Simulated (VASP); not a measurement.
Write the native input for VASP 6.6.1 that does the following.

```yaml
Task: single point
Functional: PBE
Potentials_or_basis: VASP PAW PBE potentials, release 64 (Si, O, Al, H)
Cutoff: 520 eV
k_mesh: 1 × 1 × 1, shifted
Occupations: fermi-dirac, width 0.01 eV
Spin: no spin polarisation
Dipole_correction: no
Further_INCAR_settings: LREAL = Auto; ALGO = Normal; EDIFF = 1e-06; NBANDS = 120
```

The structure of AlSi11HO24 (a cell with a defect) lies in POSCAR:

```
AlSi11HO24
1.0
   -2.5104095144      4.3481568267      5.5092742089
    5.0208190287      0.0000000000      5.5092742089
    5.0208190287      8.6963136534      0.0000000000
Si O Al H
11 24 1 1
Direct
    0.4023552521      0.9070947539      0.0445330754
    0.9193186071      0.4177936365      0.2803534150
   -0.0014822153     -0.0123831133      0.2653569476
    0.5068774831      0.4902245877      0.0031133828
    0.1001144608      0.5561432975      0.4506817101
    0.5939099829      0.0598333604      0.2039955892
    0.4051576004      0.9449303591      0.5370513996
    0.9099714685      0.4240843667      0.7793750548
    0.0043377560      0.0000122073      0.7639087539
    0.1070141740      0.5640692833      0.9408460058
    0.5966851604      0.0661932297      0.7130391702
    0.0821912196      0.4647561191      0.3306121149
    0.5598523942      0.9478799921      0.1032349006
    0.0580314981      0.7956813808      0.3923980120
    0.5668472873      0.2926227542      0.1242955555
    0.1801701075      0.0072016238      0.1180711185
    0.7028231798      0.5157497022      0.3593643029
    0.3129187755      0.4673485942      0.4784675865
    0.8156435568      0.9686616061      0.2209699683
    0.4259848216      0.6730823050      0.0767104783
    0.9450420312      0.1804992690      0.3237291185
    0.4333044200      0.0329428861      0.3610864320
    0.9643828226      0.5002885979      0.1012750405
    0.0737553857      0.4776068965      0.8244257387
    0.5586673097      1.0183091655      0.5821289204
    0.0699854791      0.8020893567      0.8862217457
    0.5498538318      0.3154496081      0.6762736541
    0.1815979652      0.0400379014      0.6188783247
    0.6923920956      0.5285076567      0.8630694626
    0.3406126581      0.4688936012      0.9382784754
    0.8224414579      0.9778019957      0.7184520521
    0.4450568878      0.7113226242      0.5842862591
    0.9301101612      0.1870680329      0.8342581011
    0.4428200058      0.0043223329      0.8679979868
    0.9314955059      0.5039809533      0.6048714096
    0.5034074195      0.5179783453      0.5072753263
    0.4802806683      0.3684700395      0.7632332187
```

One way to write it, as run:

INCAR

```
SYSTEM = AlSi11HO24
ALGO = Normal ; EDIFF = 1E-6
ENCUT = 520 ; GGA = PE
GGA_COMPAT = .False. ; ISIF = 2
ISMEAR = -1 ; LASPH = .True.
LCHARG = .True. ; LELF = .True.
LREAL = Auto ; LVHAR = .True.
LWAVE = .False. ; NBANDS = 120
NELM = 120 ; PREC = Accurate
SIGMA = 0.01
```

KPOINTS

```
Automatic mesh
0
Gamma
  1 1 1
  0.25 0.25 0.25
```

Potentials or basis: VASP PAW PBE potentials, release 64 (Si, O, Al, H).

The run is started by

```bash
$ cat potpaw_PBE.64/Si/POTCAR potpaw_PBE.64/O/POTCAR potpaw_PBE.64/Al/POTCAR potpaw_PBE.64/H/POTCAR > POTCAR
$ mpirun -np 1 vasp_std > vasp.out
```

Results of the run:

```json
{"Pressure": "1.0 GPa", "Largest force": "0.065 eV/Å", "Band gap on the k mesh": "5.64 eV"}
```

Caveat: the k points lie up to 0.92 Å⁻¹ apart.

Wall time 3.4 min on 1 thread of Intel(R) Xeon(R) Processor (Emerald Rapids) (shared host), peak memory 0.54 GiB.
